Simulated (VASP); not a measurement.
Here is a VASP 6.6.1 calculation.

Contents of POSCAR:

```
YbB6
1.0
    4.1814016700      0.0000000000      0.0000000000
    0.0000000000      4.1814016700      0.0000000000
    0.0000000000      0.0000000000      4.1814016700
Yb B
1 6
Direct
    0.0000000000      0.0000000000      0.0000000000
    0.2070000000      0.5000000000      0.5000000000
    0.5000000000      0.2070000000      0.5000000000
    0.7930000000      0.5000000000      0.5000000000
    0.5000000000      0.7930000000      0.5000000000
    0.5000000000      0.5000000000      0.2070000000
    0.5000000000      0.5000000000      0.7930000000
```

Contents of INCAR.step1:

```
  ALGO = Normal
  EDIFF = 1E-6
  ENCUT = 520
  GGA = PE
  ISIF = 2
  ISMEAR = -1
  ISPIN = 2
  LASPH = True
  LCHARG = True
  LMAXMIX = 6
  LREAL = False
  LWAVE = False
  MAGMOM = 0 0 0 0 0 0 0
  NBANDS = 34
  NELM = 150
  PREC = Accurate
  SIGMA = 0.1
```

File KPOINTS.step1:

```
k-points
0
Gamma
  6 6 6
```

File INCAR.step2:

```
  ALGO = Normal
  EDIFF = 1E-6
  ENCUT = 520
  GGA = PE
  ICHARG = 11
  ISIF = 2
  ISMEAR = -5
  ISPIN = 2
  LASPH = True
  LCHARG = False
  LMAXMIX = 6
  LORBIT = 10
  LREAL = False
  LWAVE = False
  MAGMOM = 0 0 0 0 0 0 0
  NEDOS = 1001
  NELM = 150
  PREC = Accurate
  SIGMA = 0.1
```

KPOINTS.step2

```
k-points
0
Gamma
  9 9 9
```

Potentials or basis: VASP PAW PBE potentials, release 64 (Yb, B).

The run is started by

```bash
$ cat potpaw_PBE.64/Yb/POTCAR potpaw_PBE.64/B/POTCAR > POTCAR
$ cp INCAR.step1 INCAR
$ cp KPOINTS.step1 KPOINTS
$ mpirun -np 1 vasp_std > vasp.out
$ cp INCAR.step2 INCAR
$ cp KPOINTS.step2 KPOINTS
$ mpirun -np 1 vasp_std > vasp.out
```

Question: Estimate the net moment.

Answer: 0.00 μB per cell.

Timing: the VASP run behind this (7 atoms in its input) took 3.4 min on one MPI rank of AMD EPYC 9R45 (Zen 5). The host was shared with other jobs.
